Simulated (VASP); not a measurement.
# Pt (P6_3/mmc) in VASP: single point with PBEsol

Aim: the single point of Pt with PBEsol.

Everything below comes from runs of VASP 6.6.1. Logs are shortened: lines on timing, memory, paths and dates and some standing lists are left out, and cuts for length are marked.

## (1) The cell of the first run

The structure is hexagonal, space group P6_3/mmc (No. 194). Conventional cell: a = 2.761 Å, b = 2.761 Å, c = 4.792 Å, α = 90.00°, β = 90.00°, γ = 120.00°. Within 3.6 Å of Pt (site symmetry -6m2) lie 12 Pt at 2.76 to 2.88 Å.

This isn't the form of Pt at room conditions, which is fcc.

## (2) Single point, PBEsol

INCAR reads:

```
PREC = Accurate
ENCUT = 500
EDIFF = 1E-6
ISMEAR = 0
SIGMA = 0.15
LREAL = False
LASPH = True
NELM = 120
ALGO = Normal
ISIF = 2
LWAVE = False
LCHARG = False
GGA = PS
NBANDS = 17
GGA_COMPAT = False
```

KPOINTS reads:

```
Automatic mesh
0
Gamma
  18 18 10
```

POSCAR reads:

```
Pt
1.0
    2.7606656158      0.0000000000      0.0000000000
   -1.3803328079      2.3908065546      0.0000000000
    0.0000000000      0.0000000000      4.7921340000
Pt
2
Direct
    0.6666666667      0.3333333333      0.7500000000
    0.3333333333      0.6666666667      0.2500000000
```

Potentials or basis: VASP PAW PBE potentials, release 64 (Pt).

Command:

```sh
$ cat potpaw_PBE.64/Pt/POTCAR > POTCAR
$ mpirun -np 1 vasp_std > vasp.out
```

OUTCAR:

```text
PREC = Accurate
   ENCUT = 500
   EDIFF = 1E-6
   ISMEAR = 0
   LREAL = False
   LASPH = True
   NELM = 120
   ISIF = 2
   GGA = PS

 ion  position               nearest neighbor table
   1  0.667  0.333  0.750-   2 2.88   2 2.88   2 2.88   2 2.88   2 2.88   2 2.88
   2  0.333  0.667  0.250-   1 2.88   1 2.88   1 2.88   1 2.88   1 2.88   1 2.88

  LATTYP: Found a hexagonal cell.
 ALAT       =     2.7606656158
 C/A-ratio  =     1.7358618054

  Lattice vectors:

 A1 = (   2.7606656158,   0.0000000000,   0.0000000000)
 A2 = (  -1.3803328079,   2.3908065546,   0.0000000000)
 A3 = (   0.0000000000,   0.0000000000,   4.7921340000)

Analysis of symmetry for initial positions (statically):
=====================================================================
 Subroutine PRICEL returns:
 Original cell was already a primitive cell.

 Routine SETGRP: Setting up the symmetry group for a
 hexagonal supercell.

 Subroutine GETGRP returns: Found 24 space group operations
 (whereof 12 operations were pure point group operations)
 out of a pool of 24 trial point group operations.

The static configuration has the point symmetry D_3d.
 The point group associated with its full space group is D_6h.

Analysis of symmetry for dynamics (positions and initial velocities):
=====================================================================
 Subroutine PRICEL returns:
 Original cell was already a primitive cell.

 Routine SETGRP: Setting up the symmetry group for a
 hexagonal supercell.

 Subroutine GETGRP returns: Found 24 space group operations
 (whereof 12 operations were pure point group operations)
 out of a pool of 24 trial point group operations.

The dynamic configuration has the point symmetry D_3d.
 The point group associated with its full space group is D_6h.

 Subroutine INISYM returns: Found 24 space group operations
 (whereof 12 operations are pure point group operations),
 and found     1 'primitive' translations

----------------------------------------------------------------------------------------

                                     Primitive cell

  volume of cell :      31.6291

  direct lattice vectors                    reciprocal lattice vectors
     2.760665616  0.000000000  0.000000000     0.362231483  0.209134444  0.000000000
    -1.380332808  2.390806555  0.000000000     0.000000000  0.418268888  0.000000000
     0.000000000  0.000000000  4.792134000     0.000000000  0.000000000  0.208675300

  length of vectors
     2.760665616  2.760665616  4.792134000     0.418268888  0.418268888  0.208675300

  position of ions in fractional coordinates (direct lattice)
     0.666666667  0.333333333  0.750000000
     0.333333333  0.666666667  0.250000000

  ion indices of the primitive-cell ions
   primitive index   ion index
                 1           1
                 2           2

----------------------------------------------------------------------------------------

 KPOINTS: Automatic mesh

Automatic generation of k-mesh.
 Grid dimensions read from file:
 generate k-points for:   18   18   10

 Generating k-lattice:

  Cartesian coordinates                     Fractional coordinates (reciprocal lattice)
     0.020123971  0.011618580  0.000000000     0.055555556  0.000000000  0.000000000
     0.000000000  0.023237160  0.000000000     0.000000000  0.055555556  0.000000000
     0.000000000  0.000000000  0.020867530     0.000000000  0.000000000  0.100000000

  Length of vectors
     0.023237160  0.023237160  0.020867530

  Shift w.r.t. Gamma in fractional coordinates (k-lattice)
     0.000000000  0.000000000  0.000000000

 Subroutine IBZKPT returns following result:
 ===========================================

 Found    222 irreducible k-points:

 Following reciprocal coordinates:
            Coordinates               Weight
  0.000000  0.000000  0.000000      1.000000
  0.055556 -0.000000  0.000000      6.000000
  0.111111 -0.000000  0.000000      6.000000
  0.166667  0.000000  0.000000      6.000000
  0.222222 -0.000000  0.000000      6.000000
  0.277778  0.000000  0.000000      6.000000
[... 16 lines left out ...]
  0.333333  0.111111  0.000000     12.000000
  0.388889  0.111111  0.000000     12.000000
 [... further k-points ...]
   k-points           NKPTS =    222   k-points in BZ     NKDIM =    222   number of bands    NBANDS=     17
   number of dos      NEDOS =    301   number of ions     NIONS =      2
   total plane-waves  NPLWV =  14400
   dimension x,y,z NGX =    20 NGY =   20 NGZ =   36
   dimension x,y,z NGXF=    40 NGYF=   40 NGZF=   72
   ions per type =               2
   NGX,Y,Z   is equivalent  to a cutoff of  12.04, 12.04, 12.49 a.u.
   NGXF,Y,Z  is equivalent  to a cutoff of  24.09, 24.09, 24.98 a.u.
 SYSTEM =  unknown system
   PREC   = accura    normal or accurate (medium, high low for compatibility)
   ISTART =      0    job   : 0-new  1-cont  2-samecut
   ICHARG =      2    charge: 1-file 2-atom 10-const
   ISPIN  =      1    spin polarized calculation?
   LNONCOLLINEAR =      F non collinear calculations
   LSORBIT =      F    spin-orbit coupling
   LASPH  =      T    aspherical Exc in radial PAW
   ENCUT  =  500.0 eV  36.75 Ry    6.06 a.u.   5.03  5.03  8.74*2*pi/ulx,y,z
   NELM   =    120;   NELMIN=  2; NELMDL= -5     # of ELM steps
   EDIFF  = 0.1E-05   stopping-criterion for ELM
   LREAL  =      F    real-space projection
   EDIFFG = 0.1E-04   stopping-criterion for IOM
   NSW    =      0    number of steps for IOM
   IBRION =     -1    ionic relax: 0-MD 1-quasi-New 2-CG
   NFREE  =      0    steps in history (QN), initial steepest desc. (CG)
   ISIF   =      2    stress and relaxation
   ISYM   =      2    0-nonsym 1-usesym 2-fastsym
   POTIM  = 0.5000    time-step for ionic-motion
   TEBEG  =    0.0;   TEEND  =   0.0 temperature during run
   PSTRESS=    0.0 pullay stress
   NELECT =      20.0000    total number of electrons
   NUPDOWN=      -1.0000    fix difference up-down
   EMIN   =  10.00;   EMAX   =-10.00  energy-range for DOS
   EFERMI =   0.00;   METHOD = LEGACY
   ISMEAR =     0;   SIGMA  =   0.15  broadening in eV -4-tet -1-fermi 0-gaus
   EFERMI_NEDOS =   21; number of points for ismear=-14 and -15
   IALGO  =     38    algorithm
   IMIX   =      4    mixing-type and parameters
     AMIX     =   0.40;   BMIX     =  1.00
     AMIX_MAG =   1.60;   BMIX_MAG =  1.00
  volume/ion in A,a.u.               =      15.81       106.72
  Fermi-wavevector in a.u.,A,eV,Ry     =   1.405149  2.655347 26.863944  1.974444
  Thomas-Fermi vector in A             =   2.527639
   LORBIT       =      0    0 simple, 1 ext, 2 COOP (PROOUT), +10 PAW based schemes
   GGA     = PS    functional components
   LHFCALC =     F    Hartree Fock is set to
   AEXX    =    0.0000 exact exchange contribution
   IVDW    =     0    specifies the selected vdW correction
   LEPSILON=     F    determine dielectric tensor
   LRPA    =     F    only Hartree local field effects (RPA)
 non-spin polarized calculation
 Gauss-broadening in eV      SIGMA  =   0.15
  energy-cutoff  :      500.00
  volume of cell :       31.63
 maximum number of plane-waves:       831
   NGX = 11   NGY = 11   NGZ = 17

 number of electron      19.9999999 magnetization

 Free energy of the ion-electron system (eV)
  ---------------------------------------------------
  ext. energy  EPLUGINS =         0.00000000
  ---------------------------------------------------
  free energy    TOTEN  =       -13.77034821 eV

  energy without entropy =      -13.72730721  energy(sigma->0) =      -13.74882771

 E-fermi :  10.1782     XC(G=0): -13.3436

 val. band max:       10.1744208784   @ k =   0.2778   0.0000   0.0000
 cond. band min:      10.1794671957   @ k =   0.2222   0.1667   0.4000
 fundamental gap:      0.0050463174
 Fermi energy:        10.1782333094

 k-point     1 :       0.0000    0.0000    0.0000
  band No.  band energies     occupation
      1       0.4301      2.00000
      2       3.0976      2.00000
      3       6.2405      2.00000
      4       6.7590      2.00000
      5       6.7590      2.00000
      6       7.1238      2.00000
[... 9 lines left out ...]
     16      27.4490      0.00000
     17      31.1866      0.00000

 k-point     2 :       0.0556   -0.0000    0.0000
  band No.  band energies     occupation
      1       0.5424      2.00000
      2       3.2018      2.00000
      3       6.2343      2.00000
      4       6.7491      2.00000
      5       6.8448      2.00000
      6       7.0674      2.00000
[... 9 lines left out ...]
     16      27.5967      0.00000
     17      30.5185      0.00000

 k-point     3 :       0.1111   -0.0000    0.0000
  band No.  band energies     occupation
      1       0.8711      2.00000
      2       3.4962      2.00000
      3       6.1570      2.00000
      4       6.7614      2.00000
      5       6.9621      2.00000
      6       7.0980      2.00000
[... 9 lines left out ...]
     16      27.7588      0.00000
     17      29.4184      0.00000

 k-point     4 :       0.1667    0.0000    0.0000
  band No.  band energies     occupation
      1       1.3892      2.00000
      2       3.9101      2.00000
      3       6.0065      2.00000
      4       6.6099      2.00000
      5       6.8562      2.00000
      6       7.1407      2.00000
[... 9 lines left out ...]
     16      27.7627      0.00000
     17      28.0652      0.00000
[... 343 lines left out ...]
      1       3.6332      2.00000
      2       4.5013      2.00000
      3       5.1242      2.00000
      4       6.0656      2.00000
      5       6.7131      2.00000
      6       6.8361      2.00000
[... 9 lines left out ...]
     16      25.2343      0.00000
     17      25.9249      0.00000

 k-point    23 :       0.3333    0.1111    0.0000
  band No.  band energies     occupation
      1       3.9775      2.00000
      2       4.3076      2.00000
      3       4.8275      2.00000
      4       6.4660      2.00000
      5       6.7587      2.00000
      6       7.0921      2.00000
[... 9 lines left out ...]
     16      23.8843      0.00000
     17      24.5515      0.00000

 k-point    24 :       0.3889    0.1111    0.0000
  band No.  band energies     occupation
      1       4.0923      2.00000
      2       4.1837      2.00000
      3       4.6466      2.00000
      4       6.7608      2.00000
      5       6.9229      2.00000
      6       7.0301      2.00000
[... 9 lines left out ...]
     16      22.3705      0.00000
     17      23.9938      0.00000

 [... further k-points ...]

------------------------ aborting loop because EDIFF is reached ----------------------------------------

  FORCE on cell =-STRESS in cart. coord.  units (eV):
  Direction    XX          YY          ZZ          XY          YZ          ZX
  --------------------------------------------------------------------------------------
  -------------------------------------------------------------------------------------
  Total       -2.1985900     -2.1985900     -2.2200948      0.0000000      0.0000000      0.0000000
  in kB     -111.3698503   -111.3698503   -112.4591795      0.0000000      0.0000000      0.0000000
  external PRESSURE =    -111.7329600 kB  Pullay stress =       0.0000000 kB

 VOLUME and BASIS-vectors are now :
 -----------------------------------------------------------------------------
  energy-cutoff  :      500.00
  volume of cell :       31.63
      direct lattice vectors                 reciprocal lattice vectors
     2.760665616  0.000000000  0.000000000     0.362231483  0.209134444  0.000000000
    -1.380332808  2.390806555  0.000000000     0.000000000  0.418268888  0.000000000
     0.000000000  0.000000000  4.792134000     0.000000000  0.000000000  0.208675300

 POSITION                                       TOTAL-FORCE (eV/Angst)
 -----------------------------------------------------------------------------------
      1.38033      0.79694      3.59410        -0.000000     -0.000000      0.000000
     -0.00000      1.59387      1.19803         0.000000      0.000000      0.000000
 -----------------------------------------------------------------------------------
    total drift:                               -0.000000      0.000000     -0.000000

  FREE ENERGIE OF THE ION-ELECTRON SYSTEM (eV)
  ---------------------------------------------------
  free  energy   TOTEN  =       -13.7703482106 eV

  energy  without entropy=      -13.7273072068  energy(sigma->0) =      -13.74882771
```

Wall time 97 s (1 thread of Intel Xeon 8259CL, shared host); peak memory 0.22 GiB.

What came out:

```yaml
Free_energy: -13.7703 eV
Pressure: -11.2 GPa
Band_gap_on_the_k_mesh: zero (bands 10 and 11 overlap by 1.28 eV)
```

Levels at points of the mesh, in eV from the Fermi level:
| k point | band 6 | band 7 | band 8 | band 9 | band 10 | band 11 | band 12 | band 13 | band 14 | band 15 |
| --- | --- | --- | --- | --- | --- | --- | --- | --- | --- | --- |
| (0.00, 0.00, 0.00) | -3.05 | -3.05 | -1.79 | -1.79 | -0.78 | -0.21 | -0.21 | 4.64 | 15.10 | 15.67 |
| (0.50, 0.00, 0.00) | -2.93 | -2.62 | 0.01 | 0.29 | 0.49 | 2.24 | 3.70 | 7.21 | 8.78 | 9.44 |
| (0.00, 0.00, 0.50) | -3.41 | -3.41 | -3.41 | -0.78 | -0.78 | -0.78 | -0.78 | 11.86 | 11.86 | 15.53 |
| (0.50, 0.00, 0.50) | -1.79 | -0.86 | -0.86 | 0.41 | 0.41 | 1.66 | 1.66 | 6.41 | 6.41 | 14.09 |

Caveat: the cell stands under tension; the PAW data sets were made with another functional, which shifts forces and pressure a little; spin-orbit coupling is left out, which moves the levels of the heavy elements.
